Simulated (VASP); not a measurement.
Wanted: the native input for a VASP 6.6.1 run.

- Task: single point
- Functional: PBE
- Potentials or basis: VASP PAW PBE potentials, release 64 (Li_sv, O)
- Cutoff: 750 eV
- k mesh: 6 × 6 × 6
- Occupations: gaussian, width 0.1 eV
- Spin: no spin polarisation
- Dipole correction: no
- Further INCAR settings: ALGO = Normal; EDIFF = 1e-06; NBANDS = 13

The structure of Li2O lies in POSCAR:

```
Li2O
1.0
    1.6385938189      0.9460425825      2.6756867216
   -1.6385938189      0.9460425825      2.6756867216
    0.0000000000     -1.8920851649      2.6756867216
Li O
2 1
Direct
    0.7499866482      0.7499866482      0.7499866482
    0.2500133518      0.2500133518      0.2500133518
    0.0000000000      0.0000000000      0.0000000000
```

The input as run:

INCAR

```
PREC = Accurate
ENCUT = 750
EDIFF = 1E-6
ISMEAR = 0
SIGMA = 0.1
LREAL = F
LASPH = T
NELM = 120
ALGO = Normal
ISIF = 2
LWAVE = F
LCHARG = F
GGA = PE
NBANDS = 13
GGA_COMPAT = F
```

KPOINTS

```
regular mesh
0
Gamma
  6 6 6
```

Potentials or basis: VASP PAW PBE potentials, release 64 (Li_sv, O).

Launch:

```console
$ cat potpaw_PBE.64/Li_sv/POTCAR potpaw_PBE.64/O/POTCAR > POTCAR
$ mpirun -np 1 vasp_std > vasp.out
```

It gave:

```
Pressure               : -0.8 GPa
Band gap on the k mesh : 4.96 eV, indirect (least direct gap 5.20 eV)
```

It took 34 s on 1 thread of Intel Xeon 8259CL (shared host), peak memory 0.16 GiB.
